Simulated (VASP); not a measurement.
# PaS (Fm-3m) in VASP: single point with PBE+U

Aim: the single point of PaS with PBE+U.

All numbers are computed with VASP 6.6.1; they aren't measurements. Logs are shortened: lines on timing, memory, paths and dates and some standing lists are left out, and cuts for length are marked.

**1. The cell of the first run**

It takes space group Fm-3m (No. 225, cubic). Conventional cell: a = 5.762 Å, b = 5.762 Å, c = 5.762 Å, α = 90.00°, β = 90.00°, γ = 90.00°. Pa (site symmetry m-3m) has 6 S at 2.88 Å within 3.8 Å. S (site symmetry m-3m) has 6 Pa at 2.88 Å within 3.8 Å.

**2. Single point, PBE+U, collinear spin**

Contents of INCAR:

```
PREC = Accurate
ENCUT = 520
EDIFF = 1E-7
ISMEAR = 0
SIGMA = 0.05
LREAL = F
LASPH = T
NELM = 150
ALGO = Normal
ISIF = 2
LWAVE = F
LCHARG = T
ISPIN = 2
MAGMOM = 2 0
LORBIT = 11
LMAXMIX = 6
LDAU = T
LDAUTYPE = 2
LDAUL = 3 -1
LDAUU = 3 0
LDAUJ = 0 0
LDAUPRINT = 1
GGA = PE
LELF = T
LVHAR = T
NBANDS = 20
```

Contents of KPOINTS:

```
regular mesh
0
Gamma
  10 10 10
```

Contents of POSCAR:

```
PaS
1.0
    0.0000000000      2.8811451167      2.8811451167
    2.8811451167      0.0000000000      2.8811451167
    2.8811451167      2.8811451167      0.0000000000
Pa S
1 1
Direct
    0.5000000000      0.5000000000      0.5000000000
    0.0000000000      0.0000000000      0.0000000000
```

Potentials or basis: VASP PAW PBE potentials, release 64 (Pa, S).

Run with:

```bash
$ cat potpaw_PBE.64/Pa/POTCAR potpaw_PBE.64/S/POTCAR > POTCAR
$ mpirun -np 1 vasp_std > vasp.out
```

OUTCAR:

```text
PREC = Accurate
   ENCUT = 520
   EDIFF = 1E-7
   ISMEAR = 0
   LREAL = F
   LASPH = T
   NELM = 150
   ISIF = 2
   ISPIN = 2
   LORBIT = 11
   GGA = PE

 ion  position               nearest neighbor table
   1  0.500  0.500  0.500-   2 2.88   2 2.88   2 2.88   2 2.88   2 2.88   2 2.88
   2  0.000  0.000  0.000-   1 2.88   1 2.88   1 2.88   1 2.88   1 2.88   1 2.88

  LATTYP: Found a face centered cubic cell.
 ALAT       =     5.7622902334

  Lattice vectors:

 A1 = (   0.0000000000,   2.8811451167,   2.8811451167)
 A2 = (   2.8811451167,   0.0000000000,   2.8811451167)
 A3 = (   2.8811451167,   2.8811451167,   0.0000000000)

Analysis of symmetry for initial positions (statically):
=====================================================================
 Subroutine PRICEL returns:
 Original cell was already a primitive cell.

 Routine SETGRP: Setting up the symmetry group for a
 face centered cubic supercell.

 Subroutine GETGRP returns: Found 48 space group operations
 (whereof 48 operations were pure point group operations)
 out of a pool of 48 trial point group operations.

The static configuration has the point symmetry O_h .

Analysis of symmetry for dynamics (positions and initial velocities):
=====================================================================
 Subroutine PRICEL returns:
 Original cell was already a primitive cell.

 Routine SETGRP: Setting up the symmetry group for a
 face centered cubic supercell.

 Subroutine GETGRP returns: Found 48 space group operations
 (whereof 48 operations were pure point group operations)
 out of a pool of 48 trial point group operations.

The dynamic configuration has the point symmetry O_h .

Analysis of structural, dynamic, and magnetic symmetry:
=====================================================================
 Subroutine PRICEL returns:
 Original cell was already a primitive cell.

 Routine SETGRP: Setting up the symmetry group for a
 face centered cubic supercell.

 Subroutine GETGRP returns: Found 48 space group operations
 (whereof 48 operations were pure point group operations)
 out of a pool of 48 trial point group operations.

The overall configuration has the point symmetry O_h .

 Subroutine INISYM returns: Found 48 space group operations
 (whereof 48 operations are pure point group operations),
 and found     1 'primitive' translations

----------------------------------------------------------------------------------------

                                     Primitive cell

  volume of cell :      47.8328

  direct lattice vectors                    reciprocal lattice vectors
     0.000000000  2.881145117  2.881145117    -0.173542109  0.173542109  0.173542109
     2.881145117  0.000000000  2.881145117     0.173542109 -0.173542109  0.173542109
     2.881145117  2.881145117  0.000000000     0.173542109  0.173542109 -0.173542109

  length of vectors
     4.074554499  4.074554499  4.074554499     0.300583750  0.300583750  0.300583750

[... 109 lines left out ...]
   GGA     = PE    functional components
   LHFCALC =     F    Hartree Fock is set to
   AEXX    =    0.0000 exact exchange contribution
   IVDW    =     0    specifies the selected vdW correction
   LEPSILON=     F    determine dielectric tensor
   LRPA    =     F    only Hartree local field effects (RPA)
 spin polarized calculation
 Gauss-broadening in eV      SIGMA  =   0.05
  energy-cutoff  :      520.00
  volume of cell :       47.83
 maximum number of plane-waves:      1308
   NGX = 15   NGY = 15   NGZ = 15

atom =   1  type =  1  l = 3

 onsite density matrix

spin component  1

  0.1095 -0.0000  0.0131  0.0000 -0.0000 -0.0000  0.0000
 -0.0000  0.0604 -0.0000  0.0000 -0.0000 -0.0000  0.0000
  0.0131 -0.0000  0.1028  0.0000  0.0000 -0.0000  0.0000
  0.0000  0.0000  0.0000  0.1197 -0.0000 -0.0000 -0.0000
 -0.0000 -0.0000  0.0000 -0.0000  0.1028 -0.0000 -0.0131
 -0.0000 -0.0000 -0.0000 -0.0000 -0.0000  0.0926 -0.0000
  0.0000  0.0000  0.0000 -0.0000 -0.0131 -0.0000  0.1095

spin component  2

  0.0767 -0.0000  0.0243  0.0000  0.0000 -0.0000  0.0000
 -0.0000  0.0588 -0.0000  0.0000 -0.0000 -0.0000  0.0000
  0.0243 -0.0000  0.0641  0.0000  0.0000 -0.0000  0.0000
  0.0000  0.0000  0.0000  0.0955 -0.0000 -0.0000 -0.0000
  0.0000 -0.0000  0.0000 -0.0000  0.0641 -0.0000 -0.0243
 -0.0000 -0.0000 -0.0000 -0.0000 -0.0000  0.0453 -0.0000
  0.0000  0.0000  0.0000 -0.0000 -0.0243 -0.0000  0.0767

 occupancies and eigenvectors

  o =  0.0453  v =  0.0000  0.0000  0.0000  0.0000  0.0000  0.0000  0.0000  0.0000  0.0000  0.0000 -0.0000 -0.7905  0.0126 -0.6123      0.0000  0.0000  0.0000  0.0000  0.0000  0.0000  0.0000  0.0000  0.0000  0.0000  0.0000  0.0000  0.0000  0.0000
  o =  0.0453  v =  0.0000  0.0000  0.0000  0.0000  0.0000  0.0000  0.0000  0.6124  0.0000 -0.7906 -0.0000 -0.0000  0.0000 -0.0000      0.0000  0.0000  0.0000  0.0000  0.0000  0.0000  0.0000  0.0000  0.0000  0.0000  0.0000  0.0000  0.0000  0.0000
  o =  0.0453  v =  0.0000  0.0000  0.0000  0.0000  0.0000  0.0000  0.0000  0.0000 -0.0000 -0.0000  0.0000 -0.0099 -0.9999 -0.0077      0.0000  0.0000  0.0000  0.0000  0.0000  0.0000  0.0000  0.0000  0.0000  0.0000  0.0000  0.0000  0.0000  0.0000
  o =  0.0588  v =  0.0000  0.0000  0.0000  0.0000  0.0000  0.0000  0.0000  0.0000  1.0000 -0.0000 -0.0000  0.0000 -0.0000  0.0000      0.0000  0.0000  0.0000  0.0000  0.0000  0.0000  0.0000  0.0000  0.0000  0.0000  0.0000  0.0000  0.0000  0.0000
  o =  0.0604  v =  0.0000 -1.0000 -0.0000 -0.0000 -0.0000  0.0000 -0.0000  0.0000  0.0000  0.0000  0.0000  0.0000  0.0000  0.0000      0.0000  0.0000  0.0000  0.0000  0.0000  0.0000  0.0000  0.0000  0.0000  0.0000  0.0000  0.0000  0.0000  0.0000
  o =  0.0926  v = -0.0001 -0.0000  0.0002  0.0000  0.0956 -0.9927  0.0740  0.0000  0.0000  0.0000  0.0000  0.0000  0.0000  0.0000      0.0000  0.0000  0.0000  0.0000  0.0000  0.0000  0.0000  0.0000  0.0000  0.0000  0.0000  0.0000  0.0000  0.0000
  o =  0.0926  v = -0.0096  0.0000  0.0124  0.0000 -0.7847 -0.1209 -0.6078  0.0000  0.0000  0.0000  0.0000  0.0000  0.0000  0.0000      0.0000  0.0000  0.0000  0.0000  0.0000  0.0000  0.0000  0.0000  0.0000  0.0000  0.0000  0.0000  0.0000  0.0000
  o =  0.0926  v = -0.6123 -0.0000  0.7905 -0.0000  0.0123  0.0021  0.0096  0.0000  0.0000  0.0000  0.0000  0.0000  0.0000  0.0000      0.0000  0.0000  0.0000  0.0000  0.0000  0.0000  0.0000  0.0000  0.0000  0.0000  0.0000  0.0000  0.0000  0.0000
  o =  0.0955  v =  0.0000  0.0000  0.0000  0.0000  0.0000  0.0000  0.0000  0.0000 -0.0000 -0.0000 -0.9999  0.0082 -0.0000 -0.0106      0.0000  0.0000  0.0000  0.0000  0.0000  0.0000  0.0000  0.0000  0.0000  0.0000  0.0000  0.0000  0.0000  0.0000
  o =  0.0955  v =  0.0000  0.0000  0.0000  0.0000  0.0000  0.0000  0.0000  0.0000  0.0000 -0.0000 -0.0134 -0.6123 -0.0000  0.7905      0.0000  0.0000  0.0000  0.0000  0.0000  0.0000  0.0000  0.0000  0.0000  0.0000  0.0000  0.0000  0.0000  0.0000
  o =  0.0955  v =  0.0000  0.0000  0.0000  0.0000  0.0000  0.0000  0.0000 -0.7906  0.0000 -0.6124 -0.0000 -0.0000  0.0000 -0.0000      0.0000  0.0000  0.0000  0.0000  0.0000  0.0000  0.0000  0.0000  0.0000  0.0000  0.0000  0.0000  0.0000  0.0000
  o =  0.1197  v = -0.0395 -0.0000 -0.0306  0.9933 -0.0637  0.0000  0.0823  0.0000  0.0000  0.0000  0.0000  0.0000  0.0000  0.0000      0.0000  0.0000  0.0000  0.0000  0.0000  0.0000  0.0000  0.0000  0.0000  0.0000  0.0000  0.0000  0.0000  0.0000
  o =  0.1197  v = -0.0235  0.0000 -0.0182 -0.1057 -0.6087 -0.0000  0.7858  0.0000  0.0000  0.0000  0.0000  0.0000  0.0000  0.0000      0.0000  0.0000  0.0000  0.0000  0.0000  0.0000  0.0000  0.0000  0.0000  0.0000  0.0000  0.0000  0.0000  0.0000
  o =  0.1197  v = -0.7892  0.0000 -0.6113 -0.0466  0.0213  0.0000 -0.0275  0.0000  0.0000  0.0000  0.0000  0.0000  0.0000  0.0000      0.0000  0.0000  0.0000  0.0000  0.0000  0.0000  0.0000  0.0000  0.0000  0.0000  0.0000  0.0000  0.0000  0.0000

 number of electron      19.0000000 magnetization       0.2976693

 Free energy of the ion-electron system (eV)
  ---------------------------------------------------
  ext. energy  EPLUGINS =         0.00000000
  ---------------------------------------------------
  free energy    TOTEN  =       -14.64529465 eV

  energy without entropy =      -14.63854026  energy(sigma->0) =      -14.64191745

 E-fermi :  10.2019     XC(G=0): -10.8988

 val. band max:       10.1988380603   @ k =   0.3000   0.1000   0.0000
 cond. band min:      10.2036435622   @ k =  -0.4000   0.2000   0.1000
 fundamental gap:      0.0048055019
 Fermi energy:        10.2019027900

 spin component 1

 k-point     1 :       0.0000    0.0000    0.0000
  band No.  band energies     occupation
      1     -33.4557      1.00000
      2      -9.5031      1.00000
      3      -9.5031      1.00000
      4      -9.5031      1.00000
      5      -4.7437      1.00000
      6       5.9998      1.00000
[... 1097 lines left out ...]
     19      13.7901      0.00000
     20      13.8778      0.00000

 [... further k-points ...]
[... 5 lines left out ...]
  --------------------------------------------------------------------------------------
  -------------------------------------------------------------------------------------
  Total       -4.2502841     -4.2502841     -4.2502841     -0.0000000     -0.0000000      0.0000000
  in kB     -142.3649732   -142.3649732   -142.3649732     -0.0000000     -0.0000000      0.0000000
  external PRESSURE =    -142.3649732 kB  Pullay stress =       0.0000000 kB

 VOLUME and BASIS-vectors are now :
 -----------------------------------------------------------------------------
  energy-cutoff  :      520.00
  volume of cell :       47.83
      direct lattice vectors                 reciprocal lattice vectors
     0.000000000  2.881145117  2.881145117    -0.173542109  0.173542109  0.173542109
     2.881145117  0.000000000  2.881145117     0.173542109 -0.173542109  0.173542109
     2.881145117  2.881145117  0.000000000     0.173542109  0.173542109 -0.173542109

 POSITION                                       TOTAL-FORCE (eV/Angst)
 -----------------------------------------------------------------------------------
      2.88115      2.88115      2.88115        -0.000000      0.000000     -0.000000
      0.00000      0.00000      0.00000         0.000000     -0.000000      0.000000
 -----------------------------------------------------------------------------------
    total drift:                               -0.000000     -0.000000      0.000000

  FREE ENERGIE OF THE ION-ELECTRON SYSTEM (eV)
  ---------------------------------------------------
  free  energy   TOTEN  =       -14.6452946510 eV

  energy  without entropy=      -14.6385402569  energy(sigma->0) =      -14.64191745

 total charge

# of ion       s       p       d       f       tot
--------------------------------------------------
    1        2.104   5.876   1.224   1.168  10.371
    2        1.314   2.380   0.000   0.000   3.694
--------------------------------------------------
tot          3.417   8.256   1.224   1.168  14.065

 magnetization (x)

# of ion       s       p       d       f       tot
--------------------------------------------------
    1        0.003   0.005   0.029   0.215   0.253
    2       -0.001  -0.011   0.000   0.000  -0.013
--------------------------------------------------
tot          0.002  -0.007   0.029   0.215   0.240
```

Wall time 2.6 min (1 thread of Intel Xeon 6975P-C (Granite Rapids), shared host); peak memory 0.25 GiB.

What came out:

| Item | Value |
| --- | --- |
| Free energy | -14.6453 eV |
| Pressure | -14.2 GPa |
| Net moment | 0.30 μB per cell |
| Site moments | Pa +0.25; S -0.01 μB |
| Valence electrons inside the program's atomic spheres | Pa 10.37; S 3.69 |

Eigenvalues of the final occupation matrices:
```tsv
site	spin	trace	eigenvalues
site 1 f	1	0.70	0.06 0.09 0.09 0.09 0.12 0.12 0.12
site 1 f	2	0.48	0.05 0.05 0.05 0.06 0.10 0.10 0.10
```

Caveat: the cell stands under tension; a moment this small can come from the mesh or the smearing; spin-orbit coupling is left out, which moves the levels of the heavy elements.
